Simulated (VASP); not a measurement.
The system is K2Li2C.

```
K Li C
1.0
     4.15057    0.00000    0.00000
     0.00000    4.15057    0.00000
     0.00000    0.00000    7.52103
K Li C
2 2 1
Direct
  0.00000 0.00000 0.22782
  0.00000 0.00000 0.77218
  0.00000 0.50000 0.50000
  0.50000 0.00000 0.50000
  0.00000 0.00000 0.50000
```

The cell was generated, and may not be a known phase.

| Property | Result |
| --- | --- |
| Program | VASP 6.6.1 |
| Task | relaxation of cell and atoms |
| Functional | PBE |
| Potentials or basis | VASP PAW PBE potentials, release 64 (K_sv, Li_sv, C) |
| Cutoff | 600 eV |
| k mesh | 4 × 4 × 2 |
| Occupations | gaussian, width 0.1 eV |
| Spin | no spin polarisation |

At the start: pressure 9.8 GPa; volume 25.91 Å³/atom.

Task: How do energy, volume and symmetry change on relaxing?

Result: Over 9 steps the energy falls by 510.3 meV/atom and the volume is 33.56 Å³/atom (+29.5 %); space group P4/mmm (No. 123, to 0.1 Å) before and after.

Step by step:
```tsv
step	energy change (eV)	largest force (eV/Å)	pressure (GPa)	volume (Å³)
1	0.0000	4.6290	9.79	129.57
2	-2.4983	0.2236	0.39	160.10
3	-2.4991	0.3036	0.16	161.94
4	-2.4997	0.2758	0.24	161.27
5	-2.5113	0.2521	0.17	162.35
6	-2.5352	0.1925	-0.02	165.58
7	-2.5386	0.1184	-0.38	172.03
8	-2.5441	0.1427	-0.21	169.09
9	-2.5516	0.0351	0.01	167.79
```

Final structure:
```yaml
crystal:
  lattice:
    - [4.21143, 0.00000, 0.00000]
    - [0.00000, 4.21143, 0.00000]
    - [0.00000, 0.00000, 9.46030]
  atoms:
    - { symbol: K, position: [0.00000, 0.00000, 0.21139] }
    - { symbol: K, position: [0.00000, 0.00000, 0.78861] }
    - { symbol: Li, position: [0.00000, 0.50000, 0.50000] }
    - { symbol: Li, position: [0.50000, 0.00000, 0.50000] }
    - { symbol: C, position: [0.00000, 0.00000, 0.50000] }
```

Caveat: the k points lie up to 0.37 Å⁻¹ apart in the final cell, too coarse for converged energies and pressures of a metal; the cutoff is under 1.25 times the usual one of these potentials, so pressure, stress and relaxed cells hold a basis-set (Pulay) error; the volume moved by over 15 % at a fixed basis, so the end points are rough.

The PBE cell relaxation behind this (5 atoms in its input) needed 2.8 min of wall time on one MPI rank of Intel Xeon Platinum 8488C (Sapphire Rapids). Launch command: `mpirun -np 1 vasp_std > vasp.out`. The host was shared with other jobs, which can slow a run.
